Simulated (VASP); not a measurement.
Wanted: the native input for a VASP 6.6.1 run.

```yaml
Task: single point
Functional: PBE
Potentials_or_basis: VASP PAW PBE potentials, release 64 (B, Ru_pv)
Cutoff: 500 eV
k_mesh: 6 × 6 × 6
Occupations: gaussian, width 0.1 eV
Spin: collinear spin, ferromagnetic start
Starting_moments: "[0.0, 0.0, 0.0, 1.0] μB"
Dipole_correction: no
Further_INCAR_settings: ALGO = Normal; EDIFF = 1e-06; NBANDS = 24
```

The structure of B3Ru lies in POSCAR:

```
B3Ru
1.0
    0.0000000000      2.5539258118      2.5539258118
    2.5539258118      0.0000000000      2.5539258118
    2.5539258118      2.5539258118      0.0000000000
B Ru
3 1
Direct
    0.2500000000      0.2500000000      0.2500000000
    0.7500000000      0.7500000000      0.7500000000
    0.5000000000      0.5000000000      0.5000000000
    0.0000000000      0.0000000000      0.0000000000
```

The cell was generated, and may not be a known phase.

The input as run:

INCAR

```
SYSTEM = B3Ru
ALGO = Normal
EDIFF = 1E-6
ENCUT = 500
GGA = PE
GGA_COMPAT = .FALSE.
ISIF = 2
ISMEAR = 0
ISPIN = 2
LASPH = .TRUE.
LCHARG = .TRUE.
LELF = .TRUE.
LMAXMIX = 4
LORBIT = 11
LREAL = .FALSE.
LVHAR = .TRUE.
LWAVE = .FALSE.
MAGMOM = 0 0 0 1
NBANDS = 24
NELM = 200
PREC = Accurate
SIGMA = 0.1
```

KPOINTS

```
k-points
0
G
  6 6 6
  0 0 0
```

Potentials or basis: VASP PAW PBE potentials, release 64 (B, Ru_pv).

Launch:

```sh
$ cat potpaw_PBE.64/B/POTCAR potpaw_PBE.64/Ru_pv/POTCAR > POTCAR
$ mpirun -np 1 vasp_std > vasp.out
```

Results of the run:

```json
{
 "Pressure": "0.0 GPa",
 "Net moment": "0.00 μB per cell",
 "Valence electrons inside the program's atomic spheres": "B 1.67, 1.52 (each value once); Ru 13.06"
}
```

Caveat: an empty level that is flat over the whole mesh can mark a ghost state of the potentials, or a narrow d or f band.

It took 24 s on 1 thread of Intel Xeon 8259CL (shared host), peak memory 0.18 GiB.
